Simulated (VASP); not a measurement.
A run of VASP 6.6.1 is set up as follows.

File INCAR:

```
SYSTEM = TiO
  PREC = Accurate
  ENCUT = 520
  EDIFF = 1E-6
  ISMEAR = 0
  SIGMA = 0.1
  LREAL = .False.
  LASPH = .True.
  NELM = 100
  ALGO = Normal
  ISIF = 2
  LWAVE = .False.
  LCHARG = .False.
  GGA = PS
  NBANDS = 36
```

KPOINTS

```
Automatic mesh
0
Gamma
  10 10 10
  0 0 0
```

File POSCAR:

```
TiO
1.0
    4.0335005750      0.0000000000      0.0000000000
    0.0000000000      4.0335005750      0.0000000000
    0.0000000000      0.0000000000      4.0335005750
Ti O
3 3
Direct
    0.5000000000      0.5000000000      0.0000000000
    0.0000000000      0.5000000000      0.5000000000
    0.5000000000      0.0000000000      0.5000000000
    0.0000000000      0.5000000000      0.0000000000
    0.5000000000      0.0000000000      0.0000000000
    0.0000000000      0.0000000000      0.5000000000
```

Potentials or basis: VASP PAW PBE potentials, release 64 (Ti_sv, O).

Command:

```bash
$ cat potpaw_PBE.64/Ti_sv/POTCAR potpaw_PBE.64/O/POTCAR > POTCAR
$ mpirun -np 1 vasp_std > vasp.out
```

Problem. What does it give for the pressure?

Solution. 0.5 GPa.

Problem. What does it give for the band gap on the k mesh?

Solution. Zero (bands 27 and 28 overlap by 2.01 eV).

Caveat: the PAW data sets were made with another functional, which shifts forces and pressure a little; semilocal functionals often make such compounds metallic where correlation or magnetic order opens a gap, which also shifts bond lengths.

Timing: the PBEsol single point behind this (6 atoms in its input) needed 52 s of wall time on one MPI rank of Intel Xeon 6975P-C (Granite Rapids). The host was shared, so the time is rough.
